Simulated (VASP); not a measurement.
**TaC: single point with PBE**

TaC:

```xyz
2
Lattice="0.0000 2.2230 2.2230 2.2230 0.0000 2.2230 2.2230 2.2230 0.0000" Properties=species:S:1:pos:R:3 pbc="T T T"
Ta    0.0000    0.0000    0.0000
C     2.2230    2.2230    2.2230
```

| Quantity | Value |
| --- | --- |
| Program | VASP 6.6.1 |
| Task | single point |
| Functional | PBE |
| Potentials or basis | VASP PAW PBE potentials, release 64 (Ta_pv, C) |
| Cutoff | 600 eV |
| k mesh | 10 × 10 × 10 |
| Occupations | fermi-dirac, width 0.05 eV |
| Spin | no spin polarisation |

```yaml
Pressure: 7.3 GPa
Band_gap_on_the_k_mesh: zero (an odd number of electrons rules out a gap without spin polarisation)
```

Levels at points of the mesh, in eV from the Fermi level:
| k point | band 5 | band 6 | band 7 | band 8 | band 9 | band 10 | band 11 | band 12 |
| --- | --- | --- | --- | --- | --- | --- | --- | --- |
| (0.00, 0.00, 0.00) | -1.29 | -1.29 | -1.29 | -0.44 | -0.44 | -0.44 | 0.71 | 0.71 |
| (0.50, 0.00, 0.00) | -8.73 | -5.47 | -5.47 | 2.80 | 2.80 | 3.79 | 5.47 | 10.08 |
| (0.50, 0.50, 0.00) | -4.58 | -4.53 | -1.72 | -1.72 | 2.69 | 4.19 | 4.19 | 7.01 |

Wall time 49 s on 1 thread of AMD EPYC 7R43 64-Core Processor (Zen 3), with other jobs on the host, peak memory 0.12 GiB.

Caveat: the cell stands under pressure; spin-orbit coupling is left out, which moves the levels of the heavy elements.
